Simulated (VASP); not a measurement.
# ReW in VASP: a series of runs, part 2 of 2

VASP 6.6.1.

**3. Single point, PBE**

Input file INCAR:

```
SYSTEM = ReW
  PREC = Accurate
  ENCUT = 520
  EDIFF = 1E-6
  ISMEAR = 0
  SIGMA = 0.1
  LREAL = .False.
  LASPH = .True.
  NELM = 100
  ALGO = Normal
  ISIF = 2
  LWAVE = .False.
  LCHARG = .True.
  GGA = PE
  LELF = .True.
  LVHAR = .True.
  NBANDS = 18
```

Input file KPOINTS:

```
regular mesh
0
Gamma
  18 18 18
  0 0 0
```

Input file POSCAR:

```
ReW
1.0
    3.1468226920      0.0000000000      0.0000000000
    0.0000000000      3.1468226920      0.0000000000
    0.0000000000      0.0000000000      3.1468226920
Re W
1 1
Direct
    0.5000000000      0.5000000000      0.5000000000
    0.0000000000      0.0000000000      0.0000000000
```

Potentials or basis: VASP PAW PBE potentials, release 64 (Re, W_sv).

On the command line:

```
cat potpaw_PBE.64/Re/POTCAR potpaw_PBE.64/W_sv/POTCAR > POTCAR
mpirun -np 1 vasp_std > vasp.out
```

OUTCAR:

```text
SYSTEM = ReW
   PREC = Accurate
   ENCUT = 520
   EDIFF = 1E-6
   ISMEAR = 0
   LREAL = .False.
   LASPH = .True.
   NELM = 100
   ISIF = 2
   GGA = PE

 ion  position               nearest neighbor table
   1  0.500  0.500  0.500-   2 2.73   2 2.73   2 2.73   2 2.73   2 2.73   2 2.73   2 2.73   2 2.73

   2  0.000  0.000  0.000-   1 2.73   1 2.73   1 2.73   1 2.73   1 2.73   1 2.73   1 2.73   1 2.73

  LATTYP: Found a simple cubic cell.
 ALAT       =     3.1468226920

  Lattice vectors:

 A1 = (   3.1468226920,   0.0000000000,   0.0000000000)
 A2 = (   0.0000000000,   3.1468226920,   0.0000000000)
 A3 = (   0.0000000000,   0.0000000000,   3.1468226920)

Analysis of symmetry for initial positions (statically):
=====================================================================
 Subroutine PRICEL returns:
 Original cell was already a primitive cell.

 Routine SETGRP: Setting up the symmetry group for a
 simple cubic supercell.

 Subroutine GETGRP returns: Found 48 space group operations
 (whereof 48 operations were pure point group operations)
 out of a pool of 48 trial point group operations.

The static configuration has the point symmetry O_h .

Analysis of symmetry for dynamics (positions and initial velocities):
=====================================================================
 Subroutine PRICEL returns:
 Original cell was already a primitive cell.

 Routine SETGRP: Setting up the symmetry group for a
 simple cubic supercell.

 Subroutine GETGRP returns: Found 48 space group operations
 (whereof 48 operations were pure point group operations)
 out of a pool of 48 trial point group operations.

The dynamic configuration has the point symmetry O_h .

 Subroutine INISYM returns: Found 48 space group operations
 (whereof 48 operations are pure point group operations),
 and found     1 'primitive' translations

----------------------------------------------------------------------------------------

                                     Primitive cell

  volume of cell :      31.1614

  direct lattice vectors                    reciprocal lattice vectors
     3.146822692  0.000000000  0.000000000     0.317780853  0.000000000  0.000000000
     0.000000000  3.146822692  0.000000000     0.000000000  0.317780853  0.000000000
     0.000000000  0.000000000  3.146822692     0.000000000  0.000000000  0.317780853

  length of vectors
     3.146822692  3.146822692  3.146822692     0.317780853  0.317780853  0.317780853

  position of ions in fractional coordinates (direct lattice)
     0.500000000  0.500000000  0.500000000
     0.000000000  0.000000000  0.000000000

  ion indices of the primitive-cell ions
   primitive index   ion index
                 1           1
                 2           2

----------------------------------------------------------------------------------------

 KPOINTS: regular mesh

Automatic generation of k-mesh.
 Grid dimensions read from file:
 generate k-points for:   18   18   18

 Generating k-lattice:

  Cartesian coordinates                     Fractional coordinates (reciprocal lattice)
     0.017654492  0.000000000  0.000000000     0.055555556  0.000000000  0.000000000
     0.000000000  0.017654492  0.000000000     0.000000000  0.055555556  0.000000000
     0.000000000  0.000000000  0.017654492     0.000000000  0.000000000  0.055555556

  Length of vectors
     0.017654492  0.017654492  0.017654492

  Shift w.r.t. Gamma in fractional coordinates (k-lattice)
     0.000000000  0.000000000  0.000000000

 Subroutine IBZKPT returns following result:
 ===========================================

 Found    220 irreducible k-points:

 Following reciprocal coordinates:
            Coordinates               Weight
  0.000000  0.000000  0.000000      1.000000
  0.055556  0.000000  0.000000      6.000000
  0.111111  0.000000  0.000000      6.000000
  0.166667  0.000000  0.000000      6.000000
  0.222222  0.000000  0.000000      6.000000
  0.277778  0.000000  0.000000      6.000000
[... 16 lines left out ...]
  0.277778  0.111111  0.000000     24.000000
  0.333333  0.111111  0.000000     24.000000
 [... further k-points ...]
   k-points           NKPTS =    220   k-points in BZ     NKDIM =    220   number of bands    NBANDS=     18
   number of dos      NEDOS =    301   number of ions     NIONS =      2
   total plane-waves  NPLWV =  13824
   dimension x,y,z NGX =    24 NGY =   24 NGZ =   24
   dimension x,y,z NGXF=    48 NGYF=   48 NGZF=   48
   ions per type =               1   1
   NGX,Y,Z   is equivalent  to a cutoff of  12.68, 12.68, 12.68 a.u.
   NGXF,Y,Z  is equivalent  to a cutoff of  25.36, 25.36, 25.36 a.u.
 SYSTEM =  ReW
   PREC   = accura    normal or accurate (medium, high low for compatibility)
   ISTART =      0    job   : 0-new  1-cont  2-samecut
   ICHARG =      2    charge: 1-file 2-atom 10-const
   ISPIN  =      1    spin polarized calculation?
   LNONCOLLINEAR =      F non collinear calculations
   LSORBIT =      F    spin-orbit coupling
   LASPH  =      T    aspherical Exc in radial PAW
   ENCUT  =  520.0 eV  38.22 Ry    6.18 a.u.   5.85  5.85  5.85*2*pi/ulx,y,z
   NELM   =    100;   NELMIN=  2; NELMDL= -5     # of ELM steps
   EDIFF  = 0.1E-05   stopping-criterion for ELM
   LREAL  =      F    real-space projection
   EDIFFG = 0.1E-04   stopping-criterion for IOM
   NSW    =      0    number of steps for IOM
   IBRION =     -1    ionic relax: 0-MD 1-quasi-New 2-CG
   NFREE  =      0    steps in history (QN), initial steepest desc. (CG)
   ISIF   =      2    stress and relaxation
   ISYM   =      2    0-nonsym 1-usesym 2-fastsym
   POTIM  = 0.5000    time-step for ionic-motion
   TEBEG  =    0.0;   TEEND  =   0.0 temperature during run
   PSTRESS=    0.0 pullay stress
   NELECT =      21.0000    total number of electrons
   NUPDOWN=      -1.0000    fix difference up-down
   EMIN   =  10.00;   EMAX   =-10.00  energy-range for DOS
   EFERMI =   0.00;   METHOD = LEGACY
   ISMEAR =     0;   SIGMA  =   0.10  broadening in eV -4-tet -1-fermi 0-gaus
   EFERMI_NEDOS =   21; number of points for ismear=-14 and -15
   IALGO  =     38    algorithm
   IMIX   =      4    mixing-type and parameters
     AMIX     =   0.40;   BMIX     =  1.00
     AMIX_MAG =   1.60;   BMIX_MAG =  1.00
  volume/ion in A,a.u.               =      15.58       105.14
  Fermi-wavevector in a.u.,A,eV,Ry     =   1.435299  2.712321 28.029126  2.060083
  Thomas-Fermi vector in A             =   2.554613
   LORBIT       =      0    0 simple, 1 ext, 2 COOP (PROOUT), +10 PAW based schemes
   GGA     = PE    functional components
   LHFCALC =     F    Hartree Fock is set to
   AEXX    =    0.0000 exact exchange contribution
   IVDW    =     0    specifies the selected vdW correction
   LEPSILON=     F    determine dielectric tensor
   LRPA    =     F    only Hartree local field effects (RPA)
 non-spin polarized calculation
 Gauss-broadening in eV      SIGMA  =   0.10
  energy-cutoff  :      520.00
  volume of cell :       31.16
 maximum number of plane-waves:       864
 NGX is ok and might be reduce to    24

 number of electron      21.0000002 magnetization

 Free energy of the ion-electron system (eV)
  ---------------------------------------------------
  ext. energy  EPLUGINS =         0.00000000
  ---------------------------------------------------
  free energy    TOTEN  =       -25.19200849 eV

  energy without entropy =      -25.18208586  energy(sigma->0) =      -25.18704718

 E-fermi :  10.1078     XC(G=0): -13.5794

 val. band max:       10.1070364361   @ k =   0.3333   0.1667   0.1111
 cond. band min:      10.1110039056   @ k =   0.2222   0.0556   0.0556
 fundamental gap:      0.0039674696
 Fermi energy:        10.1078124730

 k-point     1 :       0.0000    0.0000    0.0000
  band No.  band energies     occupation
      1     -64.4911      2.00000
      2     -28.5915      2.00000
      3     -28.5915      2.00000
      4     -28.5915      2.00000
      5      -0.1535      2.00000
      6       3.5895      2.00000
[... 10 lines left out ...]
     17      17.8865      0.00000
     18      17.8865      0.00000

 k-point     2 :       0.0556    0.0000    0.0000
  band No.  band energies     occupation
      1     -64.4908      2.00000
      2     -28.5994      2.00000
      3     -28.5913      2.00000
      4     -28.5913      2.00000
      5      -0.0792      2.00000
      6       3.6280      2.00000
[... 10 lines left out ...]
     17      18.2867      0.00000
     18      18.2867      0.00000
[... 442 lines left out ...]
 k-point    24 :       0.3333    0.1111    0.0000
  band No.  band energies     occupation
      1     -64.4816      2.00000
      2     -28.7821      2.00000
      3     -28.6132      2.00000
      4     -28.5845      2.00000
      5       2.3755      2.00000
      6       4.8401      2.00000
[... 10 lines left out ...]
     17      22.8301      0.00000
     18      24.6092      0.00000

 [... further k-points ...]
[... 5 lines left out ...]
  --------------------------------------------------------------------------------------
  -------------------------------------------------------------------------------------
  Total        0.0576302      0.0576302      0.0576302      0.0000000      0.0000000      0.0000000
  in kB        2.9630837      2.9630837      2.9630837      0.0000000      0.0000000      0.0000000
  external PRESSURE =       2.9630837 kB  Pullay stress =       0.0000000 kB

 VOLUME and BASIS-vectors are now :
 -----------------------------------------------------------------------------
  energy-cutoff  :      520.00
  volume of cell :       31.16
      direct lattice vectors                 reciprocal lattice vectors
     3.146822692  0.000000000  0.000000000     0.317780853  0.000000000  0.000000000
     0.000000000  3.146822692  0.000000000     0.000000000  0.317780853  0.000000000
     0.000000000  0.000000000  3.146822692     0.000000000  0.000000000  0.317780853

 POSITION                                       TOTAL-FORCE (eV/Angst)
 -----------------------------------------------------------------------------------
      1.57341      1.57341      1.57341         0.000000      0.000000      0.000000
      0.00000      0.00000      0.00000         0.000000      0.000000      0.000000
 -----------------------------------------------------------------------------------
    total drift:                                0.000000      0.000000      0.000000

  FREE ENERGIE OF THE ION-ELECTRON SYSTEM (eV)
  ---------------------------------------------------
  free  energy   TOTEN  =       -25.1920084947 eV

  energy  without entropy=      -25.1820858592  energy(sigma->0) =      -25.18704718
```

OSZICAR:

```text
N       E                     dE             d eps       ncg     rms          rms(c)
DAV:   1     0.121693226622E+03    0.12169E+03   -0.10579E+04 12244   0.144E+03
DAV:   2    -0.232048842402E+02   -0.14490E+03   -0.14013E+03 12676   0.511E+02
DAV:   3    -0.265235877788E+02   -0.33187E+01   -0.32576E+01 12676   0.856E+01
DAV:   4    -0.265459139327E+02   -0.22326E-01   -0.22234E-01 11782   0.470E+00
DAV:   5    -0.265463224529E+02   -0.40852E-03   -0.40846E-03 11692   0.537E-01    0.352E+01
DAV:   6    -0.255144323658E+02    0.10319E+01   -0.10661E+00 12376   0.180E+01    0.140E+01
DAV:   7    -0.252065823273E+02    0.30785E+00   -0.66405E-01 12340   0.119E+01    0.958E-01
DAV:   8    -0.251982059969E+02    0.83763E-02   -0.32494E-02 12452   0.274E+00    0.811E-01
DAV:   9    -0.251920104394E+02    0.61956E-02   -0.82980E-03 12180   0.954E-01    0.105E-01
DAV:  10    -0.251920019362E+02    0.85032E-05   -0.24059E-04 12062   0.233E-01    0.516E-02
DAV:  11    -0.251920099787E+02   -0.80425E-05   -0.79346E-06 11374   0.461E-02    0.101E-02
DAV:  12    -0.251920086523E+02    0.13263E-05   -0.11195E-06  5584   0.219E-02    0.842E-03
DAV:  13    -0.251920084947E+02    0.15760E-06   -0.35889E-07  4990   0.789E-03
   1 F= -.25192008E+02 E0= -.25187047E+02  d E =-.992264E-02
```

stdout:

```text
POSCAR found type information on POSCAR ReW
 POSCAR found :  2 types and       2 ions
 scaLAPACK will be used
 LDA part: xc-table for (Slater+PW92), standard interpolation
 POSCAR, INCAR and KPOINTS ok, starting setup
 FFT: planning ... GRIDC
 FFT: planning ... GRID_SOFT
 FFT: planning ... GRID
 WAVECAR not read
 entering main loop
```

Run time: 2.1 min. Hardware: 1 thread of Intel Xeon 8259CL, shared host; peak memory 0.22 GiB.

Results:

* Free energy: -25.1920 eV
* Pressure: 0.3 GPa
* Band gap on the k mesh: zero (an odd number of electrons rules out a gap without spin polarisation)

Levels at points of the mesh, in eV from the Fermi level:
| k point | band 6 | band 7 | band 8 | band 9 | band 10 | band 11 | band 12 | band 13 | band 14 | band 15 |
| --- | --- | --- | --- | --- | --- | --- | --- | --- | --- | --- |
| (0.00, 0.00, 0.00) | -6.52 | -6.52 | -2.17 | -2.17 | -2.17 | 1.29 | 1.29 | 4.11 | 4.11 | 4.11 |
| (0.50, 0.00, 0.00) | -5.82 | -3.85 | -3.21 | -1.77 | -1.77 | -0.98 | -0.98 | -0.17 | 1.03 | 1.91 |
| (0.50, 0.50, 0.00) | -6.92 | -4.38 | -4.38 | 0.10 | 0.10 | 0.83 | 1.41 | 1.47 | 2.76 | 5.00 |
| (0.50, 0.50, 0.50) | -3.88 | -3.88 | -3.59 | -3.59 | -3.59 | 1.54 | 1.54 | 2.93 | 2.93 | 5.45 |

Caveat: spin-orbit coupling is left out, which moves the levels of the heavy elements.

**4. Relaxation of cell and atoms, PBE**

Input file INCAR:

```
SYSTEM = ReW
  PREC = Accurate
  ENCUT = 600
  EDIFF = 1E-6
  ISMEAR = 0
  SIGMA = 0.1
  LREAL = .FALSE.
  LASPH = .TRUE.
  NELM = 60
  ALGO = Fast
  ISIF = 3
  LWAVE = .FALSE.
  LCHARG = .FALSE.
  GGA = PE
  IBRION = 2
  NSW = 100
  EDIFFG = -0.01
```

Input file KPOINTS:

```
regular mesh
0
G
  18 18 18
  0 0 0
```

Input file POSCAR:

```
ReW
1.0
    3.1444817134      0.0000000000      0.0000000000
    0.0000000000      3.1444817134      0.0000000000
    0.0000000000      0.0000000000      3.1444817134
Re W
1 1
Direct
    0.5000000000      0.5000000000      0.5000000000
    0.0000000000      0.0000000000      0.0000000000
```

On the command line:

```
cat potpaw_PBE.64/Re/POTCAR potpaw_PBE.64/W_sv/POTCAR > POTCAR
mpirun -np 1 vasp_std > vasp.out
```

Run time: 13 min. Hardware: 1 thread of Intel Xeon 8259CL, shared host; peak memory 0.26 GiB.

Results (log left out):

- Free energy: -25.1933 eV
- Relaxed volume: 15.60 Å³/atom
- Relaxed cell: a = 3.148 Å, b = 3.148 Å, c = 3.148 Å, α = 90.00°, β = 90.00°, γ = 90.00°
- Space group after relaxing (to 0.1 Å): Pm-3m (No. 221)
- Energy gained by relaxing: 0.2 meV/atom
- Ionic steps: 3
- Pressure after relaxing: 0.0 GPa
- Band gap on the k mesh: zero (an odd number of electrons rules out a gap without spin polarisation)

Step by step:
| step | energy change (eV) | largest force (eV/Å) | pressure (GPa) | volume (Å³) |
| --- | --- | --- | --- | --- |
| 1 | 0.0000 | 0.0000 | 1.16 | 31.09 |
| 2 | 0.0050 | 0.0000 | -4.26 | 31.60 |
| 3 | -0.0004 | 0.0000 | 0.02 | 31.20 |

Final structure:
```yaml
crystal:
  lattice:
    - [3.14808, 0.00000, 0.00000]
    - [0.00000, 3.14808, 0.00000]
    - [0.00000, 0.00000, 3.14808]
  atoms:
    - { symbol: Re, position: [0.50000, 0.50000, 0.50000] }
    - { symbol: W, position: [0.00000, 0.00000, 0.00000] }
```

Levels at points of the mesh, in eV from the Fermi level:
| k point | band 8 | band 9 | band 10 | band 11 | band 12 | band 13 |
| --- | --- | --- | --- | --- | --- | --- |
| (0.00, 0.00, 0.00) | -2.16 | -2.16 | -2.16 | 1.29 | 1.29 | 4.10 |
| (0.50, 0.00, 0.00) | -3.20 | -1.77 | -1.77 | -0.98 | -0.98 | -0.17 |
| (0.50, 0.50, 0.00) | -4.37 | 0.09 | 0.09 | 0.83 | 1.40 | 1.47 |
| (0.50, 0.50, 0.50) | -3.59 | -3.59 | -3.59 | 1.54 | 1.54 | 2.92 |

Caveat: spin-orbit coupling is left out, which moves the levels of the heavy elements.

**5. The runs side by side**

```csv
task,cell,k mesh,cutoff (eV),gap on the mesh (eV),pressure (GPa)
single point,"a = 4.445, b = 3.147 Å, 4 atoms, atomic positions A",4 × 6 × 4,520,none,0.4
single point,"a = 3.147 Å, 2 atoms, atomic positions B",18 × 18 × 18,520,none,0.3
relaxation of cell and atoms,"relaxed from a = 3.144 Å, 2 atoms, atomic positions B",18 × 18 × 18,600,none,0.0
```

Alike in all rows: level PBE; potentials or basis VASP PAW PBE potentials, release 64 (Re, W_sv); no spin polarisation; smearing gaussian 0.1 eV.

Caveats: spin-orbit coupling is left out, which moves the levels of the heavy elements.

Absolute energies hang on the potentials; compare differences alone.

The gap in the log of VASP goes by the Fermi energy; the results here count the filled bands.